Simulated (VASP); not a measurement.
**Bi2S3: electric field gradients with LDA**

Crystal: Bi2S3.

```
Bi S
1.0
    11.34500    0.00000    0.00000
     0.00000    3.99400    0.00000
     0.00000    0.00000   11.19300
Bi S
8 12
Direct
  0.48350 0.25000 0.32570
  0.01650 0.75000 0.82570
  0.98350 0.25000 0.17430
  0.51650 0.75000 0.67430
  0.34070 0.75000 0.03390
  0.15930 0.25000 0.53390
  0.84070 0.75000 0.46610
  0.65930 0.25000 0.96610
  0.28350 0.25000 0.19430
  0.21650 0.75000 0.69430
  0.78350 0.25000 0.30570
  0.71650 0.75000 0.80570
  0.54950 0.75000 0.12860
  0.95050 0.25000 0.62860
  0.04950 0.75000 0.37140
  0.45050 0.25000 0.87140
  0.37670 0.75000 0.44140
  0.12330 0.25000 0.94140
  0.87670 0.75000 0.05860
  0.62330 0.25000 0.55860
```

* Program: VASP 6.6.1
* Task: electric field gradients
* Functional: LDA
* Potentials or basis: VASP PAW LDA potentials, release 64 (Bi_d, S)
* Cutoff: 400 eV
* k mesh: 3 × 7 × 3
* Occupations: fermi-dirac, width 0.02 eV
* Spin: no spin polarisation
* Dipole correction: no
* Further INCAR settings: ALGO = Normal; EDIFF = 1e-08; NBANDS = 112

```yaml
Pressure: -3.0 GPa
Largest_force: 0.261 eV/Å
Band_gap_on_the_k_mesh: 1.26 eV (least direct gap 1.35 eV)
Largest_electric_field_gradient_by_atom: Bi +97.3, -231.5 (each value once); S -24.3, +47.9, -92.3 (each value once) V/Å²
```

Forces in eV/Å, atoms in the order of the input:
```
Bi   0.011  0.000 -0.047
Bi  -0.011  0.000 -0.047
Bi   0.011  0.000  0.047
Bi  -0.011  0.000  0.047
Bi  -0.026  0.000  0.057
Bi   0.026  0.000  0.057
Bi  -0.026  0.000 -0.057
Bi   0.026  0.000 -0.057
S    0.143  0.000 -0.218
S   -0.143  0.000 -0.218
S    0.143  0.000  0.218
S   -0.143  0.000  0.218
S    0.004  0.000 -0.015
S   -0.004  0.000 -0.015
S    0.004  0.000  0.015
S   -0.004  0.000  0.015
S    0.041  0.000  0.132
S   -0.041  0.000  0.132
S    0.041  0.000 -0.132
S   -0.041  0.000 -0.132
```

Stress tensor (GPa, compression positive):
```
-2.53  0.00  0.00
 0.00 -3.06  0.00
 0.00  0.00 -3.40
```

Levels at points of the mesh, in eV from the valence-band top:
| k point | band 94 | band 95 | band 96 | band 97 | band 98 | band 99 |
| --- | --- | --- | --- | --- | --- | --- |
| (0.00, 0.00, 0.00) | -0.22 | -0.16 | -0.12 | 1.26 | 1.59 | 1.75 |

Electric field gradients, principal values (V/Å²):
| atom | least | middle | greatest (by size) |
| --- | --- | --- | --- |
| 1 Bi | -5.657 | -91.680 | 97.337 |
| 2 Bi | -5.657 | -91.680 | 97.337 |
| 3 Bi | -5.657 | -91.680 | 97.337 |
| 4 Bi | -5.657 | -91.680 | 97.337 |
| 5 Bi | 113.634 | 117.851 | -231.485 |
| 6 Bi | 113.634 | 117.851 | -231.485 |
| 7 Bi | 113.634 | 117.851 | -231.485 |
| 8 Bi | 113.634 | 117.851 | -231.485 |
| 9 S | 6.397 | 17.939 | -24.336 |
| 10 S | 6.397 | 17.939 | -24.336 |
| 11 S | 6.397 | 17.939 | -24.336 |
| 12 S | 6.397 | 17.939 | -24.336 |
| 13 S | -4.209 | -43.678 | 47.887 |
| 14 S | -4.209 | -43.678 | 47.887 |
| 15 S | -4.209 | -43.678 | 47.887 |
| 16 S | -4.209 | -43.678 | 47.887 |
| 17 S | 33.747 | 58.518 | -92.265 |
| 18 S | 33.747 | 58.518 | -92.265 |
| 19 S | 33.747 | 58.518 | -92.265 |
| 20 S | 33.747 | 58.518 | -92.265 |

Run time: 34 min on 1 thread of Intel Xeon 8259CL, with other jobs on the host, peak memory 0.6 GiB.

Caveat: without QUAD_EFG the Cq values of the log hold for a quadrupole moment of 1 mb, not for the nuclei; spin-orbit coupling is left out, which moves the levels of the heavy elements. A k mesh can miss the band edges.
